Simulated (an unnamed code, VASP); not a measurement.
## Two plane-wave programs on SiO2

```
Si O
1.0
     4.34600   -2.50905    0.00010
     4.34600    2.50905    0.00010
     0.00012    0.00000    5.50735
Si O
3 6
Direct
  0.47612 0.00012 0.16667
  0.52368 0.47632 0.50000
  0.99988 0.52388 0.83333
  0.30484 0.56133 0.68161
  0.89044 0.39014 0.60331
  0.63419 0.13389 0.34827
  0.20666 0.23209 0.01500
  0.46300 0.71949 0.26998
  0.79223 0.81767 0.93658
```

Change from the starting cell: all O atoms moved -0.250 Å, as atom 4 towards its neighbour atom 9 (O) at 2.633 Å.

Alike in both runs: task single point; functional PBE; k mesh 6 × 6 × 4; occupations gaussian, width 0.05 eV; no spin polarisation.

```csv
,VASP,unnamed code
version,VASP 6.6.1,unnamed code
potentials or method,"VASP PAW PBE potentials, release 64 (Si, O)","scalar-relativistic, plane waves, PAW"
plane-wave cutoff (eV),600,420
valence electrons in the cell,48,48
```

|  | VASP | unnamed code | unnamed code less VASP |
| --- | --- | --- | --- |
| gap on the k mesh at the Fermi level (eV) | 5.36 | 5.36 | -0.005 |
| least direct gap on the mesh (eV) | 5.59 | 5.58 | -0.009 |
| pressure (GPa) | 10.5 | 11.0 | +0.49 |
| traceless stress, the component that is largest in VASP (GPa) | -9.69 | -9.83 | -0.144 |
| rms of the force components (eV/Å) | 5.320 | 5.377 | +0.0574 |

Atom by atom the forces differ by 0.079 eV/Å (rms over components).

Run times:

|  | VASP | unnamed code |
| --- | --- | --- |
| wall time | not given | 17 s |
| run on | 1 core | 2 threads |
| processor | virtual AMD Turin | Arm Neoverse V2 |
| launch command | `mpirun -np 1 vasp_std > vasp.out` | `dft run input.yaml --threads 2 --pin off --max-ram 5120MiB --backend cpu --events-out ev --progress --plain --runs-dir out` |

Each run was timed once on a host shared with other jobs, which can slow it. A time includes anything else that the run computed. The unnamed code was a development build. These times show the scale of the cost.
